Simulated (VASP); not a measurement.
**AlN: vibrations by perturbation theory with PBE**

Crystal: AlN.

```
CELL_PARAMETERS angstrom
0.00000 2.20126 2.20126
2.20126 0.00000 2.20126
2.20126 2.20126 0.00000
ATOMIC_POSITIONS crystal
Al 0.00000 0.00000 0.00000
N 0.25000 0.25000 0.25000
```

- Program: VASP 6.6.1
- Task: vibrations by perturbation theory
- Functional: PBE
- Potentials or basis: VASP PAW PBE potentials, release 64 (Al, N)
- Cutoff: 600 eV
- k mesh: 10 × 10 × 10
- Occupations: gaussian, width 0.01 eV
- Spin: no spin polarisation
- Dipole correction: no
- Further INCAR settings: ALGO = Normal; EDIFF = 1e-08; NBANDS = 11; IBRION = 8; NSW = 1

```
Electronic dielectric tensor (diagonal)                 : 4.62
Born charges (mean of the diagonal)                     : Al +2.54; N -2.54 e
Highest phonon frequency at Γ, LO-TO splitting left out : 636 cm⁻¹
```

Phonon frequencies in cm⁻¹ (negative: imaginary):
| q point | frequencies |
| --- | --- |
| (0.000, 0.000, 0.000) | 0 0 0 636 636 636 |

Electronic dielectric tensor:
```
4.62 0.00 0.00
0.00 4.62 0.00
0.00 0.00 4.62
```

Born effective charge tensors (e):
atom 1, Al
```
2.54 0.00 0.00
0.00 2.54 0.00
0.00 0.00 2.54
```
atom 2, N
```
-2.54  0.00  0.00
 0.00 -2.54  0.00
 0.00  0.00 -2.54
```

It took 8.5 min on 1 thread of Intel Xeon 8481C, on a shared host, peak memory 0.26 GiB.
